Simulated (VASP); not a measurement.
# TaN (P-6m2) in VASP: further runs

TaN is run at these levels: LDA; tasks: single point.

Program: VASP 6.6.1. These are calculated values, not measurements. Logs are shortened: lines on timing, memory, paths and dates and some standing lists are left out, and cuts for length are marked.

## 1. The cell of the first run

It takes space group P-6m2 (No. 187, hexagonal). The conventional cell has a = 2.938 Å, b = 2.938 Å, c = 2.941 Å, α = 90.00°, β = 90.00°, γ = 120.00°. Ta (site symmetry -6m2) has 6 N at 2.24 Å and 8 Ta at 2.94 Å within 3.0 Å. Within 3.0 Å of N (site symmetry -6m2) lie 6 Ta at 2.24 Å and 8 N at 2.94 Å.

## 2. Single point, LDA (zz strain of +2 %)

Contents of INCAR:

```
SYSTEM = TaN
PREC = Accurate
ENCUT = 600
EDIFF = 1E-6
ISMEAR = -1
SIGMA = 0.02
LREAL = .FALSE.
LASPH = .TRUE.
NELM = 120
ALGO = Normal
ISIF = 2
LWAVE = .FALSE.
LCHARG = .TRUE.
LELF = .TRUE.
LVHAR = .TRUE.
NBANDS = 15
GGA_COMPAT = .FALSE.
```

Contents of KPOINTS:

```
regular mesh
0
G
  12 12 10
  0 0 0
```

Contents of POSCAR:

```
TaN
1.0
    2.9379988584      0.0000000000      0.0000000000
   -1.4689994292      2.5443816477      0.0000000000
    0.0000000000      0.0000000000      2.9406600000
Ta N
1 1
Direct
    0.3333333333      0.6666666667      0.5000000000
    0.0000000000      0.0000000000      0.0000000000
```

Potentials or basis: VASP PAW LDA potentials, release 64 (Ta_pv, N).

The run is started by

```sh
> cat potpaw_LDA.64/Ta_pv/POTCAR potpaw_LDA.64/N/POTCAR > POTCAR
> mpirun -np 1 vasp_std > vasp.out
```

OUTCAR:

```text
SYSTEM = TaN
   PREC = Accurate
   ENCUT = 600
   EDIFF = 1E-6
   ISMEAR = -1
   LREAL = .FALSE.
   LASPH = .TRUE.
   NELM = 120
   ISIF = 2

 ion  position               nearest neighbor table
   1  0.333  0.667  0.500-   2 2.24   2 2.24   2 2.24   2 2.24   2 2.24   2 2.24
   2  0.000  0.000  0.000-   1 2.24   1 2.24   1 2.24   1 2.24   1 2.24   1 2.24

  LATTYP: Found a hexagonal cell.
 ALAT       =     2.9379988584
 C/A-ratio  =     1.0009057667

  Lattice vectors:

 A1 = (   2.9379988584,   0.0000000000,   0.0000000000)
 A2 = (  -1.4689994292,   2.5443816477,   0.0000000000)
 A3 = (   0.0000000000,   0.0000000000,   2.9406600000)

Analysis of symmetry for initial positions (statically):
=====================================================================
 Subroutine PRICEL returns:
 Original cell was already a primitive cell.

 Routine SETGRP: Setting up the symmetry group for a
 hexagonal supercell.

 Subroutine GETGRP returns: Found 12 space group operations
 (whereof 12 operations were pure point group operations)
 out of a pool of 24 trial point group operations.

The static configuration has the point symmetry D_3h.

Analysis of symmetry for dynamics (positions and initial velocities):
=====================================================================
 Subroutine PRICEL returns:
 Original cell was already a primitive cell.

 Routine SETGRP: Setting up the symmetry group for a
 hexagonal supercell.

 Subroutine GETGRP returns: Found 12 space group operations
 (whereof 12 operations were pure point group operations)
 out of a pool of 24 trial point group operations.

The dynamic configuration has the point symmetry D_3h.

 Subroutine INISYM returns: Found 12 space group operations
 (whereof 12 operations are pure point group operations),
 and found     1 'primitive' translations

----------------------------------------------------------------------------------------

                                     Primitive cell

  volume of cell :      21.9826

  direct lattice vectors                    reciprocal lattice vectors
     2.937998858  0.000000000  0.000000000     0.340367729  0.196511400  0.000000000
    -1.468999429  2.544381648  0.000000000     0.000000000  0.393022800  0.000000000
     0.000000000  0.000000000  2.940660000     0.000000000  0.000000000  0.340059714

  length of vectors
     2.937998858  2.937998858  2.940660000     0.393022800  0.393022800  0.340059714

  position of ions in fractional coordinates (direct lattice)
     0.333333333  0.666666667  0.500000000
     0.000000000  0.000000000  0.000000000

  ion indices of the primitive-cell ions
   primitive index   ion index
                 1           1
                 2           2

----------------------------------------------------------------------------------------

 KPOINTS: regular mesh

Automatic generation of k-mesh.
 Grid dimensions read from file:
 generate k-points for:   12   12   10

 Generating k-lattice:

  Cartesian coordinates                     Fractional coordinates (reciprocal lattice)
     0.028363977  0.016375950  0.000000000     0.083333333  0.000000000  0.000000000
     0.000000000  0.032751900  0.000000000     0.000000000  0.083333333  0.000000000
     0.000000000  0.000000000  0.034005971     0.000000000  0.000000000  0.100000000

  Length of vectors
     0.032751900  0.032751900  0.034005971

  Shift w.r.t. Gamma in fractional coordinates (k-lattice)
     0.000000000  0.000000000  0.000000000

 Subroutine IBZKPT returns following result:
 ===========================================

 Found    114 irreducible k-points:

 Following reciprocal coordinates:
            Coordinates               Weight
  0.000000  0.000000  0.000000      1.000000
  0.083333 -0.000000  0.000000      6.000000
  0.166667 -0.000000  0.000000      6.000000
  0.250000  0.000000  0.000000      6.000000
  0.333333  0.000000  0.000000      6.000000
  0.416667  0.000000  0.000000      6.000000
[... 16 lines left out ...]
  0.250000  0.000000  0.100000     12.000000
  0.333333  0.000000  0.100000     12.000000
 [... further k-points ...]
   k-points           NKPTS =    114   k-points in BZ     NKDIM =    114   number of bands    NBANDS=     15
   number of dos      NEDOS =    301   number of ions     NIONS =      2
   total plane-waves  NPLWV =  13824
   dimension x,y,z NGX =    24 NGY =   24 NGZ =   24
   dimension x,y,z NGXF=    48 NGYF=   48 NGZF=   48
   ions per type =               1   1
   NGX,Y,Z   is equivalent  to a cutoff of  13.58, 13.58, 13.57 a.u.
   NGXF,Y,Z  is equivalent  to a cutoff of  27.16, 27.16, 27.14 a.u.
 SYSTEM =  TaN
   PREC   = accura    normal or accurate (medium, high low for compatibility)
   ISTART =      0    job   : 0-new  1-cont  2-samecut
   ICHARG =      2    charge: 1-file 2-atom 10-const
   ISPIN  =      1    spin polarized calculation?
   LNONCOLLINEAR =      F non collinear calculations
   LSORBIT =      F    spin-orbit coupling
   LASPH  =      T    aspherical Exc in radial PAW
   ENCUT  =  600.0 eV  44.10 Ry    6.64 a.u.   5.87  5.87  5.87*2*pi/ulx,y,z
   NELM   =    120;   NELMIN=  2; NELMDL= -5     # of ELM steps
   EDIFF  = 0.1E-05   stopping-criterion for ELM
   LREAL  =      F    real-space projection
   EDIFFG = 0.1E-04   stopping-criterion for IOM
   NSW    =      0    number of steps for IOM
   IBRION =     -1    ionic relax: 0-MD 1-quasi-New 2-CG
   NFREE  =      0    steps in history (QN), initial steepest desc. (CG)
   ISIF   =      2    stress and relaxation
   ISYM   =      2    0-nonsym 1-usesym 2-fastsym
   POTIM  = 0.5000    time-step for ionic-motion
   TEBEG  =    0.0;   TEEND  =   0.0 temperature during run
   PSTRESS=    0.0 pullay stress
   NELECT =      16.0000    total number of electrons
   NUPDOWN=      -1.0000    fix difference up-down
   EMIN   =  10.00;   EMAX   =-10.00  energy-range for DOS
   EFERMI =   0.00;   METHOD = LEGACY
   ISMEAR =    -1;   SIGMA  =   0.02  broadening in eV -4-tet -1-fermi 0-gaus
   EFERMI_NEDOS =   21; number of points for ismear=-14 and -15
   IALGO  =     38    algorithm
   IMIX   =      4    mixing-type and parameters
     AMIX     =   0.40;   BMIX     =  1.00
     AMIX_MAG =   1.60;   BMIX_MAG =  1.00
  volume/ion in A,a.u.               =      10.99        74.17
  Fermi-wavevector in a.u.,A,eV,Ry     =   1.472613  2.782835 29.505440  2.168589
  Thomas-Fermi vector in A             =   2.587606
   LORBIT       =      0    0 simple, 1 ext, 2 COOP (PROOUT), +10 PAW based schemes
   GGA     = CA    functional components
   LHFCALC =     F    Hartree Fock is set to
   AEXX    =    0.0000 exact exchange contribution
   IVDW    =     0    specifies the selected vdW correction
   LEPSILON=     F    determine dielectric tensor
   LRPA    =     F    only Hartree local field effects (RPA)
 non-spin polarized calculation
  energy-cutoff  :      600.00
  volume of cell :       21.98
 maximum number of plane-waves:       761
 NGX is ok and might be reduce to    24

 number of electron      16.0000005 magnetization

 Free energy of the ion-electron system (eV)
  ---------------------------------------------------
  ext. energy  EPLUGINS =         0.00000000
  ---------------------------------------------------
  free energy    TOTEN  =       -24.65190464 eV

  energy without entropy =      -24.65181344  energy(sigma->0) =      -24.65185904

 E-fermi :   7.9674     XC(G=0): -13.4800

 val. band max:        7.8606741115   @ k =   0.0000   0.0000   0.4000
 cond. band min:       8.0016036891   @ k =   0.0833  -0.0000   0.5000
 fundamental gap:      0.1409295776
 Fermi energy:         7.9674109180

 k-point     1 :       0.0000    0.0000    0.0000
  band No.  band energies     occupation
      1     -26.8492      2.00000
      2     -26.5203      2.00000
      3     -26.5203      2.00000
      4      -9.4701      2.00000
      5       3.5908      2.00000
      6       3.5908      2.00000
      7       3.7262      2.00000
      8       4.9266      2.00000
      9      10.2694      0.00000
     10      11.2724      0.00000
     11      11.2724      0.00000
     12      11.6726      0.00000
     13      11.6726      0.00000
     14      20.1889      0.00000
     15      20.9015      0.00000

 k-point     2 :       0.0833   -0.0000    0.0000
  band No.  band energies     occupation
      1     -26.8395      2.00000
      2     -26.5951      2.00000
      3     -26.5364      2.00000
      4      -9.3270      2.00000
      5       3.1564      2.00000
      6       3.6981      2.00000
      7       3.9422      2.00000
      8       4.7185      2.00000
      9      10.7062      0.00000
     10      11.0453      0.00000
     11      11.3012      0.00000
     12      11.5977      0.00000
     13      11.8625      0.00000
     14      20.1906      0.00000
     15      20.8886      0.00000

 k-point     3 :       0.1667   -0.0000    0.0000
  band No.  band energies     occupation
      1     -26.8129      2.00000
      2     -26.7944      2.00000
      3     -26.5799      2.00000
      4      -8.9315      2.00000
      5       2.2594      2.00000
      6       3.9812      2.00000
      7       4.2107      2.00000
      8       4.4165      2.00000
      9      10.2777      0.00000
     10      11.3998      0.00000
     11      11.4307      0.00000
     12      11.9814      0.00000
     13      12.2784      0.00000
     14      20.1944      0.00000
     15      20.8678      0.00000
[... 343 lines left out ...]
 k-point    23 :       0.2500    0.0000    0.1000
  band No.  band energies     occupation
      1     -27.0478      2.00000
      2     -26.8492      2.00000
      3     -26.6317      2.00000
      4      -8.2591      2.00000
      5       1.3643      2.00000
      6       3.1494      2.00000
      7       4.2532      2.00000
      8       5.2553      2.00000
      9      10.0409      0.00000
     10      10.4416      0.00000
     11      12.0435      0.00000
     12      12.5232      0.00000
     13      13.9542      0.00000
     14      20.1952      0.00000
     15      20.7157      0.00000

 k-point    24 :       0.3333    0.0000    0.1000
  band No.  band energies     occupation
      1     -27.2964      2.00000
      2     -26.8106      2.00000
      3     -26.6895      2.00000
      4      -7.7271      2.00000
      5       0.5435      2.00000
      6       2.8655      2.00000
      7       4.4488      2.00000
      8       5.2366      2.00000
      9      10.4571      0.00000
     10      10.7388      0.00000
     11      12.2655      0.00000
     12      12.7223      0.00000
     13      14.8274      0.00000
     14      20.1979      0.00000
     15      20.9318      0.00000

 [... further k-points ...]

------------------------ aborting loop because EDIFF is reached ----------------------------------------

  FORCE on cell =-STRESS in cart. coord.  units (eV):
  Direction    XX          YY          ZZ          XY          YZ          ZX
  --------------------------------------------------------------------------------------
  -------------------------------------------------------------------------------------
  Total       -1.6425596     -1.6425596     -3.5852599      0.0000000     -0.0000000      0.0000000
  in kB     -119.7162311   -119.7162311   -261.3078958      0.0000000     -0.0000000      0.0000000
  external PRESSURE =    -166.9134526 kB  Pullay stress =       0.0000000 kB

 VOLUME and BASIS-vectors are now :
 -----------------------------------------------------------------------------
  energy-cutoff  :      600.00
  volume of cell :       21.98
      direct lattice vectors                 reciprocal lattice vectors
     2.937998858  0.000000000  0.000000000     0.340367729  0.196511400  0.000000000
    -1.468999429  2.544381648  0.000000000     0.000000000  0.393022800  0.000000000
     0.000000000  0.000000000  2.940660000     0.000000000  0.000000000  0.340059714

 POSITION                                       TOTAL-FORCE (eV/Angst)
 -----------------------------------------------------------------------------------
     -0.00000      1.69625      1.47033         0.000000      0.000000      0.000000
      0.00000      0.00000      0.00000        -0.000000      0.000000      0.000000
 -----------------------------------------------------------------------------------
    total drift:                                0.000000     -0.000000     -0.000000

  FREE ENERGIE OF THE ION-ELECTRON SYSTEM (eV)
  ---------------------------------------------------
  free  energy   TOTEN  =       -24.6519046410 eV

  energy  without entropy=      -24.6518134358  energy(sigma->0) =      -24.65185904
```

Wall time 36 s (1 thread of Intel Xeon 8481C, shared host); peak memory 0.16 GiB.

Results:

```
Free energy            : -24.6519 eV
Pressure               : -16.7 GPa
Band gap on the k mesh : zero (bands 8 and 9 overlap by 0.40 eV)
```

Stress tensor (GPa, compression positive):
```
-11.97   0.00   0.00
  0.00 -11.97   0.00
  0.00   0.00 -26.13
```

Caveat: the cell differs from its parent crystal (zz strain of +2 %); the stress differs along the axes, from -26 to -12 GPa; spin-orbit coupling is left out, which moves the levels of the heavy elements.

## 3. Single point, LDA (equal xx and yy strain of -2 %)

Contents of INCAR:

```
ALGO     = Normal         # electronic algorithm
EDIFF    = 1E-6           # SCF threshold, eV
ENCUT    = 600            # plane-wave cutoff, eV
GGA_COMPAT= F            
ISIF     = 2              # what is computed and relaxed
ISMEAR   = -1             # smearing method
LASPH    = T              # aspherical terms in the spheres
LCHARG   = F              # write CHGCAR
LREAL    = F              # projectors in reciprocal space
LWAVE    = F              # write WAVECAR
NBANDS   = 15             # bands
NELM     = 120            # most SCF steps
PREC     = Accurate       # precision mode
SIGMA    = 0.02           # smearing width, eV
```

Contents of KPOINTS:

```
k-points
0
Gamma
  12 12 10
```

Contents of POSCAR:

```
TaN
1.0
    2.8792388812      0.0000000000      0.0000000000
   -1.4396194406      2.4934940148      0.0000000000
    0.0000000000      0.0000000000      2.8830000000
Ta N
1 1
Direct
    0.3333333333      0.6666666667      0.5000000000
    0.0000000000      0.0000000000      0.0000000000
```

Potentials or basis: VASP PAW LDA potentials, release 64 (Ta_pv, N).

The run is started by

```sh
> cat potpaw_LDA.64/Ta_pv/POTCAR potpaw_LDA.64/N/POTCAR > POTCAR
> mpirun -np 1 vasp_std > vasp.out
```

Run time: 17 s. Hardware: 1 thread of Intel Xeon 8481C, shared host; peak memory 0.16 GiB.

It converged, with:

```yaml
Free_energy: -24.7032 eV
Pressure: 4.6 GPa
Band_gap_on_the_k_mesh: zero (bands 8 and 9 overlap by 0.44 eV)
```

Stress tensor (GPa, compression positive):
```
 9.04  0.00  0.00
 0.00  9.04  0.00
 0.00  0.00 -4.40
```

Levels at points of the mesh, in eV from the Fermi level:
| k point | band 4 | band 5 | band 6 | band 7 | band 8 | band 9 | band 10 | band 11 | band 12 | band 13 |
| --- | --- | --- | --- | --- | --- | --- | --- | --- | --- | --- |
| (0.00, 0.00, 0.00) | -17.90 | -4.64 | -4.64 | -4.52 | -3.12 | 2.77 | 3.57 | 3.57 | 4.05 | 4.05 |
| (0.50, 0.00, 0.00) | -15.35 | -8.52 | -5.65 | -3.75 | -3.17 | 2.94 | 4.38 | 5.22 | 5.65 | 7.79 |
| (0.00, 0.00, 0.50) | -15.00 | -9.64 | -3.78 | -3.78 | -0.23 | -0.23 | 2.17 | 3.46 | 3.46 | 8.68 |
| (0.50, 0.00, 0.50) | -15.82 | -7.59 | -6.39 | -5.84 | -0.35 | 4.40 | 5.70 | 6.16 | 7.38 | 10.63 |

Caveat: the cell differs from its parent crystal (equal xx and yy strain of -2 %); the stress differs along the axes, from -4 to 9 GPa; spin-orbit coupling is left out, which moves the levels of the heavy elements.

The gap in the log of VASP goes by the Fermi energy; the results here count the filled bands.